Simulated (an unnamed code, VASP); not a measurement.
LiBr: VASP beside the unnamed code

POSCAR

```
LiBr
1.0
    0.0000000000      2.7395650495      2.7395650495
    2.7395650495      0.0000000000      2.7395650495
    2.7395650495      2.7395650495      0.0000000000
Li Br
1 1
Direct
    0.0000000000      0.0000000000      0.0000000000
    0.5000000000      0.5000000000      0.5000000000
```

The input INCAR.step1:

```
SYSTEM = LiBr
  PREC = Accurate
  ENCUT = 650
  EDIFF = 1E-5
  ISMEAR = 0
  SIGMA = 0.01
  LREAL = .False.
  LASPH = .True.
  NELM = 120
  ALGO = Normal
  ISIF = 2
  LWAVE = .True.
  LCHARG = .False.
  GGA = PE
  NBANDS = 12
  GGA_COMPAT = .False.
```

INCAR.step2

```
SYSTEM = LiBr
  PREC = Accurate
  ENCUT = 650
  EDIFF = 1E-6
  ISMEAR = 0
  SIGMA = 0.01
  LREAL = .False.
  LASPH = .True.
  NELM = 120
  ALGO = Normal
  ISIF = 2
  LWAVE = .False.
  LCHARG = .False.
  GGA = PE
  LHFCALC = .True.
  AEXX = 0.25
  PRECFOCK = Normal
  ISTART = 1
  NBANDS = 12
  GGA_COMPAT = .False.
```

Contents of KPOINTS:

```
Automatic mesh
0
Gamma
  6 6 6
  0 0 0
```

Input for the unnamed code:

```yaml
crystal:
  lattice:
    - [0.0, 2.7395650495, 2.7395650495]
    - [2.7395650495, 0.0, 2.7395650495]
    - [2.7395650495, 2.7395650495, 0.0]
  atoms:
    - { symbol: Li, position: [0.0, 0.0, 0.0] }
    - { symbol: Br, position: [0.5, 0.5, 0.5] }
kpoints:
  mp_grid: { grid: [6, 6, 6] }
  band_path:
    path:
      - [0.0, 0.0, 0.0]
      - [0.5, 0.0, 0.5]
      - [0.625, 0.25, 0.625]
      - [0.375, 0.375, 0.75]
      - [0.5, 0.5, 0.5]
      - [0.5, 0.25, 0.75]
      - [-0.083333, 0.0, 0.083333]
    npoints: 1
hamiltonian:
  xc: pbe0
scf:
  occupations: { method: fixed }
  n_extra_bands: 4
output:
  forces: true
  stress: true
  eigenvalues: true
```

Alike in both runs: task single point; functional PBE0; k mesh 6 × 6 × 6; no spin polarisation.

```csv
,VASP,unnamed code
version,VASP 6.6.1,unnamed code
potentials or method,"VASP PAW PBE potentials, release 64 (Li_sv, Br)","plane waves, PAW"
plane-wave cutoff (eV),650,420
occupations,"gaussian, width 0.01 eV",fixed
valence electrons in the cell,10,10
```

|  | VASP | unnamed code | unnamed code less VASP |
| --- | --- | --- | --- |
| gap on the k mesh at the Fermi level (eV) | 6.91 | 6.90 | -0.006 |
| pressure (GPa) | -0.3 | -0.1 | +0.16 |

The unnamed code's warnings: stress exchange threshold loose, stress scf threshold loose.

Run times:

|  | VASP | unnamed code |
| --- | --- | --- |
| wall time | not given | 30 s |
| run on | 1 core | 2 threads |
| processor | Intel Xeon 8259CL | Arm Neoverse V1 |
| launch command | `mpirun -np 1 vasp_std > vasp.out` | `dft run input.yaml --threads 2 --pin off --max-ram 2211MiB --backend cpu --events-out ev --progress --plain --runs-dir out` |

Each time is that of a single run on a host shared with other jobs, which can slow it. A time includes anything else that the run computed. The unnamed code was a development build.
